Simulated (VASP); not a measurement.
# PbO2 (Pnma) in VASP: electric field gradients with PBE

Aim: the electric field gradients of PbO2 with PBE.

Program: VASP 6.6.1. These are calculated values, not measurements. Logs are shortened: lines on timing, memory, paths and dates and some standing lists are left out, and cuts for length are marked.

## Step 1: The cell of the first run

Symmetry: Pnma, No. 62, orthorhombic system. Conventional cell: a = 5.298 Å, b = 3.269 Å, c = 6.239 Å, α = 90.00°, β = 90.00°, γ = 90.00°. Pb (site symmetry m) has 9 O at 1.98 to 2.40 Å within 2.6 Å. O (site symmetry m) has 4 Pb at 1.98 to 2.13 Å and 8 O at 2.39 to 2.69 Å within 2.7 Å. Within 2.8 Å of O (site symmetry m) lie 5 Pb at 2.09 to 2.40 Å and 10 O at 2.39 to 2.80 Å.

## Step 2: Electric field gradients, PBE

Contents of INCAR:

```
ALGO = Normal
EDIFF = 1E-8
ENCUT = 520
GGA = PE
GGA_COMPAT = F
ISIF = 2
ISMEAR = -1
LASPH = T
LCHARG = F
LEFG = T
LREAL = F
LWAVE = F
NBANDS = 64
NELM = 120
PREC = Accurate
SIGMA = 0.01
```

Contents of KPOINTS:

```
k-points
0
Gamma
  5 8 5
```

Contents of POSCAR:

```
PbO2
1.0
    5.2980000000      0.0000000000      0.0000000000
    0.0000000000      3.2690000000      0.0000000000
    0.0000000000      0.0000000000      6.2390000000
Pb O
4 8
Direct
    0.2560000000      0.2500000000      0.8910000000
    0.7440000000      0.7500000000      0.1090000000
    0.7560000000      0.2500000000      0.6090000000
    0.2440000000      0.7500000000      0.3910000000
    0.3610000000      0.2500000000      0.5870000000
    0.6390000000      0.7500000000      0.4130000000
    0.8610000000      0.2500000000      0.9130000000
    0.1390000000      0.7500000000      0.0870000000
    0.0390000000      0.7500000000      0.6780000000
    0.9610000000      0.2500000000      0.3220000000
    0.5390000000      0.7500000000      0.8220000000
    0.4610000000      0.2500000000      0.1780000000
```

Potentials or basis: VASP PAW PBE potentials, release 64 (Pb_d, O).

Started as:

```sh
> cat potpaw_PBE.64/Pb_d/POTCAR potpaw_PBE.64/O/POTCAR > POTCAR
> mpirun -np 1 vasp_std > vasp.out
```

OUTCAR:

```text
EDIFF = 1E-8
   ENCUT = 520
   GGA = PE
   ISIF = 2
   ISMEAR = -1
   LASPH = T
   LREAL = F
   NELM = 120
   PREC = Accurate

 ion  position               nearest neighbor table
   1  0.256  0.250  0.891-   5 1.98  12 2.09   7 2.10   8 2.13   8 2.13  11 2.26  11 2.26   9 2.40
                             9 2.40   3 3.18   3 3.18   2 3.35   2 3.35   2 3.45   2 3.45   4 3.52
   2  0.744  0.750  0.109-   6 1.98  11 2.09   8 2.10   7 2.13   7 2.13  12 2.26  12 2.26  10 2.40
                            10 2.40   4 3.18   4 3.18   1 3.35   1 3.35   1 3.45   1 3.45   3 3.52
   3  0.756  0.250  0.609-   7 1.98  10 2.09   5 2.10   6 2.13   6 2.13   9 2.26   9 2.26  11 2.40
                            11 2.40   1 3.18   1 3.18   4 3.35   4 3.35   4 3.45   4 3.45   2 3.52
   4  0.244  0.750  0.391-   8 1.98   9 2.09   6 2.10   5 2.13   5 2.13  10 2.26  10 2.26  12 2.40
                            12 2.40   2 3.18   2 3.18   3 3.35   3 3.35   3 3.45   3 3.45   1 3.52
   5  0.361  0.250  0.587-   1 1.98   3 2.10   4 2.13   4 2.13
   6  0.639  0.750  0.413-   2 1.98   4 2.10   3 2.13   3 2.13
   7  0.861  0.250  0.913-   3 1.98   1 2.10   2 2.13   2 2.13
   8  0.139  0.750  0.087-   4 1.98   2 2.10   1 2.13   1 2.13
   9  0.039  0.750  0.678-   4 2.09   3 2.26   3 2.26   1 2.40   1 2.40
  10  0.961  0.250  0.322-   3 2.09   4 2.26   4 2.26   2 2.40   2 2.40
  11  0.539  0.750  0.822-   2 2.09   1 2.26   1 2.26   3 2.40   3 2.40
  12  0.461  0.250  0.178-   1 2.09   2 2.26   2 2.26   4 2.40   4 2.40

  LATTYP: Found a simple orthorhombic cell.
 ALAT       =     3.2690000000
 B/A-ratio  =     1.6206791068
 C/A-ratio  =     1.9085347201

  Lattice vectors:

 A1 = (   0.0000000000,  -3.2690000000,   0.0000000000)
 A2 = (   5.2980000000,   0.0000000000,   0.0000000000)
 A3 = (   0.0000000000,   0.0000000000,   6.2390000000)

Analysis of symmetry for initial positions (statically):
=====================================================================
 Subroutine PRICEL returns:
 Original cell was already a primitive cell.

 Routine SETGRP: Setting up the symmetry group for a
 simple orthorhombic supercell.

 Subroutine GETGRP returns: Found  8 space group operations
 (whereof  2 operations were pure point group operations)
 out of a pool of  8 trial point group operations.

The static configuration has the point symmetry S_2 .
 The point group associated with its full space group is D_2h.

Analysis of symmetry for dynamics (positions and initial velocities):
=====================================================================
 Subroutine PRICEL returns:
 Original cell was already a primitive cell.

 Routine SETGRP: Setting up the symmetry group for a
 simple orthorhombic supercell.

 Subroutine GETGRP returns: Found  8 space group operations
 (whereof  2 operations were pure point group operations)
 out of a pool of  8 trial point group operations.

The dynamic configuration has the point symmetry S_2 .
 The point group associated with its full space group is D_2h.

 Subroutine INISYM returns: Found  8 space group operations
 (whereof  2 operations are pure point group operations),
 and found     1 'primitive' translations

----------------------------------------------------------------------------------------

                                     Primitive cell

  volume of cell :     108.0543

  direct lattice vectors                    reciprocal lattice vectors
     5.298000000  0.000000000  0.000000000     0.188750472  0.000000000  0.000000000
     0.000000000  3.269000000  0.000000000     0.000000000  0.305903946  0.000000000
     0.000000000  0.000000000  6.239000000     0.000000000  0.000000000  0.160282096

  length of vectors
     5.298000000  3.269000000  6.239000000     0.188750472  0.305903946  0.160282096

  position of ions in fractional coordinates (direct lattice)
     0.256000000  0.250000000  0.891000000
     0.744000000  0.750000000  0.109000000
     0.756000000  0.250000000  0.609000000
     0.244000000  0.750000000  0.391000000
     0.361000000  0.250000000  0.587000000
     0.639000000  0.750000000  0.413000000
     0.861000000  0.250000000  0.913000000
     0.139000000  0.750000000  0.087000000
     0.039000000  0.750000000  0.678000000
     0.961000000  0.250000000  0.322000000
     0.539000000  0.750000000  0.822000000
     0.461000000  0.250000000  0.178000000

  ion indices of the primitive-cell ions
   primitive index   ion index
                 1           1
                 2           2
                 3           3
                 4           4
                 5           5
                 6           6
                 7           7
                 8           8
                 9           9
                10          10
[... 73 lines left out ...]
   NELM   =    120;   NELMIN=  2; NELMDL= -5     # of ELM steps
   EDIFF  = 0.1E-07   stopping-criterion for ELM
   LREAL  =      F    real-space projection
   EDIFFG = 0.1E-06   stopping-criterion for IOM
   NSW    =      0    number of steps for IOM
   IBRION =     -1    ionic relax: 0-MD 1-quasi-New 2-CG
   NFREE  =      0    steps in history (QN), initial steepest desc. (CG)
   ISIF   =      2    stress and relaxation
   ISYM   =      2    0-nonsym 1-usesym 2-fastsym
   POTIM  = 0.5000    time-step for ionic-motion
   TEBEG  =    0.0;   TEEND  =   0.0 temperature during run
   PSTRESS=    0.0 pullay stress
   NELECT =     104.0000    total number of electrons
   NUPDOWN=      -1.0000    fix difference up-down
   EMIN   =  10.00;   EMAX   =-10.00  energy-range for DOS
   EFERMI =   0.00;   METHOD = LEGACY
   ISMEAR =    -1;   SIGMA  =   0.01  broadening in eV -4-tet -1-fermi 0-gaus
   EFERMI_NEDOS =   21; number of points for ismear=-14 and -15
   IALGO  =     38    algorithm
   IMIX   =      4    mixing-type and parameters
     AMIX     =   0.40;   BMIX     =  1.00
     AMIX_MAG =   1.60;   BMIX_MAG =  1.00
  volume/ion in A,a.u.               =       9.00        60.77
  Fermi-wavevector in a.u.,A,eV,Ry     =   1.616362  3.054481 35.546940  2.612626
  Thomas-Fermi vector in A             =   2.710961
   LORBIT       =      0    0 simple, 1 ext, 2 COOP (PROOUT), +10 PAW based schemes
   GGA     = PE    functional components
   LHFCALC =     F    Hartree Fock is set to
   AEXX    =    0.0000 exact exchange contribution
   IVDW    =     0    specifies the selected vdW correction
   LEPSILON=     F    determine dielectric tensor
   LRPA    =     F    only Hartree local field effects (RPA)
 non-spin polarized calculation
  energy-cutoff  :      520.00
  volume of cell :      108.05
 maximum number of plane-waves:      2941
 NGX is ok and might be reduce to    40

 number of electron     103.9999976 magnetization

 Free energy of the ion-electron system (eV)
  ---------------------------------------------------
  ext. energy  EPLUGINS =         0.00000000
  ---------------------------------------------------
  free energy    TOTEN  =       -52.90856904 eV

  energy without entropy =      -52.90837069  energy(sigma->0) =      -52.90846987

 E-fermi :  11.0004     XC(G=0): -13.5781

 val. band max:       10.9969948886   @ k =   0.0000   0.3750   0.0000
 cond. band min:      11.9895699651   @ k =   0.0000   0.0000   0.2000
 fundamental gap:      0.9925750765
 Fermi energy:        11.0003862175

 k-point     1 :       0.0000    0.0000    0.0000
  band No.  band energies     occupation
      1     -10.6730      2.00000
      2      -9.1074      2.00000
      3      -8.9521      2.00000
      4      -8.5158      2.00000
      5      -7.4964      2.00000
      6      -7.4877      2.00000
[... 1597 lines left out ...]
     63      22.2763      0.00000
     64      22.4595      0.00000

 [... further k-points ...]

------------------------ aborting loop because EDIFF is reached ----------------------------------------

  FORCE on cell =-STRESS in cart. coord.  units (eV):
  Direction    XX          YY          ZZ          XY          YZ          ZX
  --------------------------------------------------------------------------------------
  -------------------------------------------------------------------------------------
  Total       59.8994890     56.9467058     63.7262696      0.0000000      0.0000000      0.0000000
  in kB      888.1612871    844.3788147    944.9029796      0.0000000      0.0000000      0.0000000
  external PRESSURE =     892.4810271 kB  Pullay stress =       0.0000000 kB

 VOLUME and BASIS-vectors are now :
 -----------------------------------------------------------------------------
  energy-cutoff  :      520.00
  volume of cell :      108.05
      direct lattice vectors                 reciprocal lattice vectors
     5.298000000  0.000000000  0.000000000     0.188750472  0.000000000  0.000000000
     0.000000000  3.269000000  0.000000000     0.000000000  0.305903946  0.000000000
     0.000000000  0.000000000  6.239000000     0.000000000  0.000000000  0.160282096

 POSITION                                       TOTAL-FORCE (eV/Angst)
 -----------------------------------------------------------------------------------
      1.35629      0.81725      5.55895         0.012316     -0.000000      1.097555
      3.94171      2.45175      0.68005        -0.012316      0.000000     -1.097555
      4.00529      0.81725      3.79955         0.012316     -0.000000     -1.097555
      1.29271      2.45175      2.43945        -0.012316     -0.000000      1.097555
      1.91258      0.81725      3.66229        -0.091883     -0.000000     -2.013549
      3.38542      2.45175      2.57671         0.091883     -0.000000      2.013549
      4.56158      0.81725      5.69621        -0.091883     -0.000000      2.013549
      0.73642      2.45175      0.54279         0.091883      0.000000     -2.013549
      0.20662      2.45175      4.23004        -0.866784     -0.000000     -0.358299
      5.09138      0.81725      2.00896         0.866784     -0.000000      0.358299
      2.85562      2.45175      5.12846        -0.866784      0.000000      0.358299
      2.44238      0.81725      1.11054         0.866784     -0.000000     -0.358299
 -----------------------------------------------------------------------------------
    total drift:                                0.000000      0.000000     -0.000000

  FREE ENERGIE OF THE ION-ELECTRON SYSTEM (eV)
  ---------------------------------------------------
  free  energy   TOTEN  =       -52.9085690437 eV

  energy  without entropy=      -52.9083706872  energy(sigma->0) =      -52.90846987

 Electric field gradients (V/A^2)
---------------------------------------------------------------------
 ion       V_xx      V_yy      V_zz      V_xy      V_xz      V_yz
---------------------------------------------------------------------
   1      37.461   215.378  -252.838     0.000    63.612    -0.000
   2      37.461   215.378  -252.838    -0.000    63.612     0.000
   3      37.461   215.378  -252.838     0.000   -63.612     0.000
   4      37.461   215.378  -252.838    -0.000   -63.612    -0.000
   5      -1.217   -40.000    41.217     0.000    -7.969    -0.000
   6      -1.217   -40.000    41.217     0.000    -7.969    -0.000
   7      -1.217   -40.000    41.217     0.000     7.969     0.000
   8      -1.217   -40.000    41.217    -0.000     7.969    -0.000
   9      -6.383    -2.579     8.962    -0.000    -0.611     0.000
  10      -6.383    -2.579     8.962     0.000    -0.611     0.000
  11      -6.383    -2.579     8.962     0.000     0.611    -0.000
  12      -6.383    -2.579     8.962     0.000     0.611     0.000
---------------------------------------------------------------------

 Electric field gradients after diagonalization (V/A^2)
 (convention: |V_zz| > |V_xx| > |V_yy|)
----------------------------------------------------------------------
 ion       V_xx      V_yy      V_zz     asymmetry (V_yy - V_xx)/ V_zz
----------------------------------------------------------------------
   1     215.378    50.788  -266.166       0.618
   2     215.378    50.788  -266.166       0.618
   3     215.378    50.788  -266.166       0.618
   4     215.378    50.788  -266.166       0.618
   5     -40.000    -2.664    42.664       0.875
   6     -40.000    -2.664    42.664       0.875
   7     -40.000    -2.664    42.664       0.875
   8     -40.000    -2.664    42.664       0.875
   9      -6.408    -2.579     8.987       0.426
  10      -6.408    -2.579     8.987       0.426
  11      -6.408    -2.579     8.987       0.426
  12      -6.408    -2.579     8.987       0.426
----------------------------------------------------------------------

           NMR quadrupolar parameters

 Cq : quadrupolar parameter    Cq=e*Q*V_zz/h
 eta: asymmetry parameters     (V_yy - V_xx)/ V_zz
 Q  : nuclear electric quadrupole moment in mb (millibarn)
----------------------------------------------------------------------
 ion       Cq(MHz)       eta       Q (mb)
----------------------------------------------------------------------
   1      -0.644       0.618       1.000
   2      -0.644       0.618       1.000
   3      -0.644       0.618       1.000
   4      -0.644       0.618       1.000
   5       0.103       0.875       1.000
   6       0.103       0.875       1.000
   7       0.103       0.875       1.000
   8       0.103       0.875       1.000
   9       0.022       0.426       1.000
  10       0.022       0.426       1.000
  11       0.022       0.426       1.000
  12       0.022       0.426       1.000
----------------------------------------------------------------------
```

It took 10 min on 1 thread of Intel Xeon 8259CL, shared host; peak memory 0.35 GiB.

Results:

```
Free energy                             : -52.9086 eV
Pressure                                : 89.2 GPa
Largest force                           : 2.016 eV/Å
Band gap on the k mesh                  : zero (bands 52 and 53 overlap by 0.02 eV)
Largest electric field gradient by atom : Pb -266.2; O +42.7, +9.0 (each value once) V/Å²
```

Forces in eV/Å, atoms in the order of the input:
```
Pb   0.012  0.000  1.098
Pb  -0.012  0.000 -1.098
Pb   0.012  0.000 -1.098
Pb  -0.012  0.000  1.098
O   -0.092  0.000 -2.014
O    0.092  0.000  2.014
O   -0.092  0.000  2.014
O    0.092  0.000 -2.014
O   -0.867  0.000 -0.358
O    0.867  0.000  0.358
O   -0.867  0.000  0.358
O    0.867  0.000 -0.358
```

Stress tensor (GPa, compression positive):
```
88.82  0.00  0.00
 0.00 84.44  0.00
 0.00  0.00 94.49
```

Electric field gradients, principal values (V/Å²):
```csv
atom,least,middle,greatest (by size)
1 Pb,50.788,215.378,-266.166
2 Pb,50.788,215.378,-266.166
3 Pb,50.788,215.378,-266.166
4 Pb,50.788,215.378,-266.166
5 O,-2.664,-40.000,42.664
6 O,-2.664,-40.000,42.664
7 O,-2.664,-40.000,42.664
8 O,-2.664,-40.000,42.664
9 O,-2.579,-6.408,8.987
10 O,-2.579,-6.408,8.987
11 O,-2.579,-6.408,8.987
12 O,-2.579,-6.408,8.987
```

Caveat: the stress differs along the axes, from 84 to 94 GPa; semilocal functionals underestimate gaps, and a narrow one can read as zero; without QUAD_EFG the Cq values of the log hold for a quadrupole moment of 1 mb, not for the nuclei; spin-orbit coupling is left out, which moves the levels of the heavy elements; forces of over 1 eV/Å act on the atoms, so gaps and moduli don't describe the material at rest.

The gap in the log of VASP goes by the Fermi energy; the results here count the filled bands.